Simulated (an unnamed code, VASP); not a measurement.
One calculation of Sn2As2Se, two programs

INCAR

```
PREC = Accurate
ENCUT = 600
EDIFF = 1E-7
ISMEAR = 0
SIGMA = 0.1
LREAL = F
LASPH = T
NELM = 100
ALGO = Fast
ISIF = 3
LWAVE = F
LCHARG = F
GGA = PE
IBRION = 2
NSW = 90
EDIFFG = -0.04
```

The input KPOINTS:

```
Automatic mesh
0
Gamma
  6 6 4
```

Contents of POSCAR:

```
Sn2As2Se
1.0
    4.2920008800      0.0000000000      0.0000000000
   -2.1460004400      3.7169817900      0.0000000000
    0.0000000000      0.0000000000      5.1909724300
Sn As Se
2 2 1
Direct
    0.3333333300      0.6666666700      0.5000000000
    0.6666666700      0.3333333300      0.5000000000
    0.3333333300      0.6666666700      0.0000000000
    0.6666666700      0.3333333300      0.0000000000
    0.0000000000      0.0000000000      0.5000000000
```

Input for the unnamed code:

```yaml
crystal:
  lattice:
    - [4.29200088, 0.0, 0.0]
    - [-2.14600044, 3.71698179, 0.0]
    - [0.0, 0.0, 5.19097243]
  atoms:
    - { symbol: Sn, position: [0.33333333, 0.66666667, 0.5] }
    - { symbol: Sn, position: [0.66666667, 0.33333333, 0.5] }
    - { symbol: As, position: [0.33333333, 0.66666667, 0.0] }
    - { symbol: As, position: [0.66666667, 0.33333333, 0.0] }
    - { symbol: Se, position: [0.0, 0.0, 0.5] }
basis:
  ecutwfc: 420
kpoints:
  mp_grid: { grid: [6, 6, 4] }
hamiltonian:
  xc: pbe
scf:
  occupations: { method: gaussian, width: 0.1 }
  lower_state_search: "off"
output:
  forces: true
  stress: true
  eigenvalues: true
relax:
  adjacent_minimum: "off"
  f_tol: 0.04
  max_steps: 70
  cell: { stress_tol: 0.4 }
```

Alike in both runs: task relaxation of cell and atoms; functional PBE; k mesh 6 × 6 × 4; occupations gaussian, width 0.1 eV; no spin polarisation.

|  | VASP | unnamed code |
| --- | --- | --- |
| version | VASP 6.6.1 | unnamed code |
| potentials or method | VASP PAW PBE potentials, release 64 (Sn_d, As, Se), cutoff 600 eV | scalar-relativistic, plane waves, PAW |
| valence electrons in the cell | 44 | 74 |

The unnamed code gave:

| Quantity | Value |
| --- | --- |
| gap on the k mesh at the Fermi level, each at its own relaxed structure (eV) | none |
| relaxed volume (Å³/atom) | 27.02 |
| relaxed length of the cell vector where the two differ most in proportion (Å) | 5.170 |

Problem. Estimate VASP's values.

Solution. gap on the k mesh at the Fermi level, each at its own relaxed structure (eV): none; relaxed volume (Å³/atom): 27.11; relaxed length of the cell vector where the two differ most in proportion (Å): 5.177.

A gap of «none» marks a metal or a gap that the smearing closes. VASP's potentials hold 44 valence electrons a cell and the unnamed code's 74, so a difference there can come from the potentials and not from the codes.

Noted on VASP's run: the volume moved by over 15 %.

Run times:

- unnamed code: 66 s of wall time on 1 thread of an Arm Neoverse V1, started by `dft run input.yaml --threads 1 --pin off --max-ram 2560MiB --backend cpu --events-out ev --progress --plain --runs-dir out`.

Each run was timed once on a host shared with other jobs, which can slow it. The unnamed code's time covers its whole relaxation, of 10 steps. The unnamed code was a development build. These times show the scale of the cost.
